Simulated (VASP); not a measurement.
# AlGa3N4 (I-42m) in VASP: a series of runs, part 2 of 2

VASP 6.6.1. The steps go on from the part before.

## (3) Single point, r2SCAN

This run uses another cell than the first one, of 11.13 Å³/atom.

POSCAR

```
AlGa3N4
1.0
   -2.2329541270      2.2329541270      4.4640314328
    2.2329541270     -2.2329541270      4.4640314328
    2.2329541270      2.2329541270     -4.4640314328
Al N Ga
1 4 3
Direct
    0.0000000000      0.0000000000      0.0000000000
    0.3662030331      0.3662030331      0.4877250377
    0.1215220045      0.6337969669      0.0000000000
    0.8784779955      0.8784779955      0.5122749623
    0.6337969669      0.1215220045      0.0000000000
    0.7500000000      0.2500000000      0.5000000000
    0.5000000000      0.5000000000      0.0000000000
    0.2500000000      0.7500000000      0.5000000000
```

INCAR.step1

```
SYSTEM = AlGa3N4
PREC = Accurate
ENCUT = 520
ISMEAR = -1
SIGMA = 0.02
LREAL = .False.
LASPH = .True.
NELM = 60
NBANDS = 41
GGA = PE
ALGO = Normal
EDIFF = 1E-4
LWAVE = .True.
LCHARG = .False.
```

INCAR.step2

```
SYSTEM = AlGa3N4
PREC = Accurate
ENCUT = 520
EDIFF = 1E-6
ISMEAR = -1
SIGMA = 0.02
LREAL = .False.
LASPH = .True.
NELM = 60
ALGO = Normal
ISIF = 2
LWAVE = .False.
LCHARG = .False.
METAGGA = R2SCAN
LMIXTAU = .True.
NBANDS = 41
ISTART = 1
```

KPOINTS

```
Automatic mesh
0
Gamma
  8 8 8
  0 0 0
```

Potentials or basis: VASP PAW PBE potentials, release 64 (Al, N, Ga_d).

Started as:

```
$ cat potpaw_PBE.64/Al/POTCAR potpaw_PBE.64/N/POTCAR potpaw_PBE.64/Ga_d/POTCAR > POTCAR
$ cp INCAR.step1 INCAR
$ mpirun -np 1 vasp_std > vasp.out
$ cp INCAR.step2 INCAR
$ mpirun -np 1 vasp_std > vasp.out
```

OUTCAR:

```text
SYSTEM = AlGa3N4
   PREC = Accurate
   ENCUT = 520
   EDIFF = 1E-6
   ISMEAR = -1
   LREAL = .False.
   LASPH = .True.
   NELM = 60
   ISIF = 2
   METAGGA = R2SCAN
   ISTART = 1

 ion  position               nearest neighbor table
   1  0.000  0.000  0.000-   2 1.89   3 1.89   5 1.89   4 1.89
   2  0.366  0.366  0.488-   1 1.89   6 1.95   8 1.95   7 1.95
   3  0.122  0.634  0.000-   1 1.89   8 1.95   6 1.95   7 1.95
   4  0.878  0.878  0.512-   1 1.89   6 1.95   8 1.95   7 1.95
   5  0.634  0.122  0.000-   1 1.89   6 1.95   8 1.95   7 1.95
   6  0.750  0.250  0.500-   4 1.95   5 1.95   3 1.95   2 1.95
   7  0.500  0.500  0.000-   2 1.95   4 1.95   5 1.95   3 1.95
   8  0.250  0.750  0.500-   4 1.95   3 1.95   5 1.95   2 1.95

  LATTYP: Found a body centered tetragonal cell.
 ALAT       =     4.4659082540
 C/A-ratio  =     1.9991594896

  Lattice vectors:

 A1 = (  -2.2329541270,   2.2329541270,   4.4640314328)
 A2 = (   2.2329541270,  -2.2329541270,   4.4640314328)
 A3 = (   2.2329541270,   2.2329541270,  -4.4640314328)

Analysis of symmetry for initial positions (statically):
=====================================================================
 Subroutine PRICEL returns:
 Original cell was already a primitive cell.

 Routine SETGRP: Setting up the symmetry group for a
 body centered tetragonal supercell.

 Subroutine GETGRP returns: Found  8 space group operations
 (whereof  8 operations were pure point group operations)
 out of a pool of 16 trial point group operations.

The static configuration has the point symmetry D_2d.

Analysis of symmetry for dynamics (positions and initial velocities):
=====================================================================
 Subroutine PRICEL returns:
 Original cell was already a primitive cell.

 Routine SETGRP: Setting up the symmetry group for a
 body centered tetragonal supercell.

 Subroutine GETGRP returns: Found  8 space group operations
 (whereof  8 operations were pure point group operations)
 out of a pool of 16 trial point group operations.

The dynamic configuration has the point symmetry D_2d.

 Subroutine INISYM returns: Found  8 space group operations
 (whereof  8 operations are pure point group operations),
 and found     1 'primitive' translations

----------------------------------------------------------------------------------------

                                     Primitive cell

  volume of cell :      89.0321

  direct lattice vectors                    reciprocal lattice vectors
    -2.232954127  2.232954127  4.464031433     0.000000000  0.223918617  0.112006380
     2.232954127 -2.232954127  4.464031433     0.223918617  0.000000000  0.112006380
     2.232954127  2.232954127 -4.464031433     0.223918617  0.223918617  0.000000000

  length of vectors
     5.468065919  5.468065919  5.468065919     0.250369679  0.250369679  0.316668745

  position of ions in fractional coordinates (direct lattice)
     0.000000000  0.000000000  0.000000000
     0.366203033  0.366203033  0.487725038
     0.121522005  0.633796967  0.000000000
     0.878477995  0.878477995  0.512274962
     0.633796967  0.121522005  0.000000000
     0.750000000  0.250000000  0.500000000
[... 44 lines left out ...]
  0.250000 -0.000000  0.000000      8.000000
  0.375000  0.000000  0.000000      8.000000
  0.500000 -0.000000  0.000000      4.000000
  0.125000  0.125000  0.000000      8.000000
[... 16 lines left out ...]
  0.250000  0.125000  0.125000     16.000000
  0.375000  0.125000  0.125000      8.000000
 [... further k-points ...]
   k-points           NKPTS =     59   k-points in BZ     NKDIM =     59   number of bands    NBANDS=     41
   number of dos      NEDOS =    301   number of ions     NIONS =      8
   total plane-waves  NPLWV =  74088
   dimension x,y,z NGX =    42 NGY =   42 NGZ =   42
   dimension x,y,z NGXF=    84 NGYF=   84 NGZF=   84
   ions per type =               1   4   3
   NGX,Y,Z   is equivalent  to a cutoff of  12.77, 12.77, 12.77 a.u.
   NGXF,Y,Z  is equivalent  to a cutoff of  25.54, 25.54, 25.54 a.u.
 SYSTEM =  AlGa3N4
   PREC   = accura    normal or accurate (medium, high low for compatibility)
   ISTART =      1    job   : 0-new  1-cont  2-samecut
   ICHARG =      0    charge: 1-file 2-atom 10-const
   ISPIN  =      1    spin polarized calculation?
   LNONCOLLINEAR =      F non collinear calculations
   LSORBIT =      F    spin-orbit coupling
   LASPH  =      T    aspherical Exc in radial PAW
   ENCUT  =  520.0 eV  38.22 Ry    6.18 a.u.  10.17 10.17 10.17*2*pi/ulx,y,z
   NELM   =     60;   NELMIN=  2; NELMDL=  0     # of ELM steps
   EDIFF  = 0.1E-05   stopping-criterion for ELM
   LREAL  =      F    real-space projection
   EDIFFG = 0.1E-04   stopping-criterion for IOM
   NSW    =      0    number of steps for IOM
   IBRION =     -1    ionic relax: 0-MD 1-quasi-New 2-CG
   NFREE  =      0    steps in history (QN), initial steepest desc. (CG)
   ISIF   =      2    stress and relaxation
   ISYM   =      2    0-nonsym 1-usesym 2-fastsym
   POTIM  = 0.5000    time-step for ionic-motion
   TEBEG  =    0.0;   TEEND  =   0.0 temperature during run
   PSTRESS=    0.0 pullay stress
   NELECT =      62.0000    total number of electrons
   NUPDOWN=      -1.0000    fix difference up-down
   EMIN   =  10.00;   EMAX   =-10.00  energy-range for DOS
   EFERMI =   0.00;   METHOD = LEGACY
   ISMEAR =    -1;   SIGMA  =   0.02  broadening in eV -4-tet -1-fermi 0-gaus
   EFERMI_NEDOS =   21; number of points for ismear=-14 and -15
   IALGO  =     38    algorithm
   IMIX   =      4    mixing-type and parameters
     AMIX     =   0.40;   BMIX     =  1.00
     AMIX_MAG =   1.60;   BMIX_MAG =  1.00
  volume/ion in A,a.u.               =      11.13        75.10
  Fermi-wavevector in a.u.,A,eV,Ry     =   1.451075  2.742134 28.648671  2.105618
  Thomas-Fermi vector in A             =   2.568614
   LORBIT       =      0    0 simple, 1 ext, 2 COOP (PROOUT), +10 PAW based schemes
   METAGGA = R2SCAN    functional components
   LHFCALC =     F    Hartree Fock is set to
   AEXX    =    0.0000 exact exchange contribution
   IVDW    =     0    specifies the selected vdW correction
   LEPSILON=     F    determine dielectric tensor
   LRPA    =     F    only Hartree local field effects (RPA)
 non-spin polarized calculation
  energy-cutoff  :      520.00
  volume of cell :       89.03
 maximum number of plane-waves:      2425
 NGX is ok and might be reduce to    42
   NGX = 21   NGY = 21   NGZ = 21

 number of electron      61.9999987 magnetization

 Free energy of the ion-electron system (eV)
  ---------------------------------------------------
  ext. energy  EPLUGINS =         0.00000000
  ---------------------------------------------------
  free energy    TOTEN  =       -84.87405799 eV

  energy without entropy =      -84.87405799  energy(sigma->0) =      -84.87405799

 E-fermi :   5.6146     XC(G=0): -12.3830

 val. band max:        5.2033242792   @ k =   0.0000   0.0000   0.0000
 cond. band min:       8.0081246874   @ k =   0.0000   0.0000   0.0000
 fundamental gap:      2.8048004082
 Fermi energy:         5.6145595484

 k-point     1 :       0.0000    0.0000    0.0000
  band No.  band energies     occupation
      1     -11.3046      2.00000
      2      -9.9242      2.00000
      3      -9.9242      2.00000
      4      -9.9162      2.00000
      5      -8.3532      2.00000
      6      -8.3532      2.00000
[... 1045 lines left out ...]
     40      16.3403      0.00000
     41      16.3965      0.00000

 [... further k-points ...]

------------------------ aborting loop because EDIFF is reached ----------------------------------------

  FORCE on cell =-STRESS in cart. coord.  units (eV):
  Direction    XX          YY          ZZ          XY          YZ          ZX
  --------------------------------------------------------------------------------------
  -------------------------------------------------------------------------------------
  Total        0.4259904      0.4259904      0.4301336      0.0000000      0.0000000      0.0000000
  in kB        7.6659080      7.6659080      7.7404659      0.0000000      0.0000000      0.0000000
  external PRESSURE =       7.6907607 kB  Pullay stress =       0.0000000 kB

 VOLUME and BASIS-vectors are now :
 -----------------------------------------------------------------------------
  energy-cutoff  :      520.00
  volume of cell :       89.03
      direct lattice vectors                 reciprocal lattice vectors
    -2.232954127  2.232954127  4.464031433     0.000000000  0.223918617  0.112006380
     2.232954127 -2.232954127  4.464031433     0.223918617  0.000000000  0.112006380
     2.232954127  2.232954127 -4.464031433     0.223918617  0.223918617  0.000000000

 POSITION                                       TOTAL-FORCE (eV/Angst)
 -----------------------------------------------------------------------------------
      0.00000      0.00000      0.00000         0.000000     -0.000000     -0.000000
      1.08907      1.08907      1.09226        -0.047895     -0.047895     -0.047923
      1.14389     -1.14389      3.37177         0.047895     -0.047895      0.047923
      1.14389      1.14389      5.55630         0.047895      0.047895     -0.047923
     -1.14389      1.14389      3.37177        -0.047895      0.047895      0.047923
      0.00000      2.23295      2.23202         0.000000     -0.000000     -0.000000
      0.00000      0.00000      4.46403         0.000000     -0.000000     -0.000000
      2.23295      0.00000      2.23202         0.000000     -0.000000     -0.000000
 -----------------------------------------------------------------------------------
    total drift:                               -0.000286     -0.000286     -0.000449

  FREE ENERGIE OF THE ION-ELECTRON SYSTEM (eV)
  ---------------------------------------------------
  free  energy   TOTEN  =       -84.8740579909 eV

  energy  without entropy=      -84.8740579909  energy(sigma->0) =      -84.87405799
```

Wall time 28 min (1 thread of Intel Xeon Platinum 8488C (Sapphire Rapids), shared host); peak memory 0.4 GiB.

What came out:

| Item | Value |
| --- | --- |
| Free energy | -84.8741 eV |
| Pressure | 0.8 GPa |
| Largest force | 0.083 eV/Å |
| Band gap on the k mesh | 2.80 eV |

Forces on the atoms (eV/Å):
```
Al   0.000  0.000  0.000
N   -0.048 -0.048 -0.048
N    0.048 -0.048  0.048
N    0.048  0.048 -0.048
N   -0.048  0.048  0.048
Ga   0.000  0.000  0.000
Ga   0.000  0.000  0.000
Ga   0.000  0.000  0.000
```

Levels at points of the mesh, in eV from the valence-band top:
| k point | band 28 | band 29 | band 30 | band 31 | band 32 | band 33 | band 34 | band 35 |
| --- | --- | --- | --- | --- | --- | --- | --- | --- |
| (0.00, 0.00, 0.00) | -2.54 | -0.04 | 0.00 | 0.00 | 2.80 | 3.90 | 6.80 | 6.80 |
| (0.50, 0.00, 0.00) | -2.03 | -1.91 | -1.06 | -0.82 | 6.22 | 6.23 | 7.01 | 7.21 |
| (0.50, 0.50, 0.00) | -0.92 | -0.91 | -0.72 | -0.66 | 5.56 | 5.96 | 7.49 | 7.92 |
| (0.50, 0.50, 0.50) | -1.56 | -1.56 | -1.23 | -1.23 | 3.89 | 3.89 | 5.37 | 5.54 |

Caveat: the PAW data sets were made with another functional, which shifts forces and pressure a little. A k mesh can miss the band edges.
